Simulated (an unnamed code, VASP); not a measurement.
Given: the input of a run of VASP 6.6.1 on CoO.

INCAR

```
SYSTEM = CoO
PREC = Accurate ; ENCUT = 700
EDIFF = 1E-6 ; ISMEAR = -1
SIGMA = 0.05 ; LREAL = .False.
LASPH = .True. ; NELM = 200
ALGO = Normal ; ISIF = 2
LWAVE = .False. ; LCHARG = .False.
ISPIN = 2 ; MAGMOM = 3.5 0
LORBIT = 11 ; LMAXMIX = 4
GGA = PS ; NBANDS = 22
GGA_COMPAT = .False.
```

The input KPOINTS:

```
Automatic mesh
0
Gamma
  10 10 10
  0 0 0
```

POSCAR

```
CoO
1.0
    1.6022198417      0.9250420569      2.5664708903
   -1.6022198417      0.9250420569      2.5664708903
    0.0000000000     -1.8500841138      2.5664708903
Co O
1 1
Direct
    0.9989783200      0.9989783200      0.9989783200
    0.7510210300      0.7510210300      0.7510210300
```

Potentials or basis: VASP PAW PBE potentials, release 64 (Co_sv, O).

Launch:

```sh
$ cat potpaw_PBE.64/Co_sv/POTCAR potpaw_PBE.64/O/POTCAR > POTCAR
$ mpirun -np 1 vasp_std > vasp.out
```

Translate it to the unnamed code. Potentials there: unnamed-code PAW.

As run (the cutoff follows the program's own potentials):

Contents of input.yaml:

```yaml
crystal:
  lattice:
    - [1.6022198417, 0.9250420569, 2.5664708903]
    - [-1.6022198417, 0.9250420569, 2.5664708903]
    - [0.0, -1.8500841138, 2.5664708903]
  atoms:
    - { symbol: Co, position: [0.99897832, 0.99897832, 0.99897832], spin: 3.5 }
    - { symbol: O, position: [0.75102103, 0.75102103, 0.75102103] }
hamiltonian:
  xc: pbesol
  pseudopotentials: { kind: paw }
magnetization:
  spin_polarized: true
kpoints:
  mp_grid: { grid: [10, 10, 10] }
scf:
  occupations: { method: fermi_dirac, width: 0.05 }
output:
  forces: true
  stress: true
  eigenvalues: true
```

Potentials or basis: unnamed-code PAW.

Run with:

```sh
$ dft run input.yaml --threads 2 --pin off --max-ram 5632MiB --backend cpu --events-out ev --progress --plain --runs-dir out
```

Both were run:

|  | VASP | unnamed code | unnamed code less VASP |
| --- | --- | --- | --- |
| gap on the k mesh at the Fermi level (eV) | none | none | - |
| pressure (GPa) | -8.8 | -7.9 | +0.85 |
| traceless stress, the component that is largest in VASP (GPa) | 3.25 | 3.26 | +0.006 |
| rms of the force components (eV/Å) | 0.124 | 0.124 | -0.0001 |
| net moment per atom (μB) | 1.39 | 1.39 | +0.003 |
| size of the moment on the site where the two differ most (μB) | 2.33 | 2.22 | -0.111 |

VASP's potentials were made for PBE, not for PBEsol. Site moments also hang on the region over which each program counts them. Atom by atom the forces differ by 0.000 eV/Å (rms over components). A gap of «none» marks a metal or a gap that the smearing closes.

Run times:

- unnamed code: 5.7 s of wall time on 2 threads of an Intel Xeon Platinum 8375C (Ice Lake), started by `dft run input.yaml --threads 2 --pin off --max-ram 5632MiB --backend cpu --events-out ev --progress --plain --runs-dir out`.

Each run was timed once on a shared host, so it is rough. A time includes anything else that the run computed. The unnamed code was a development build.
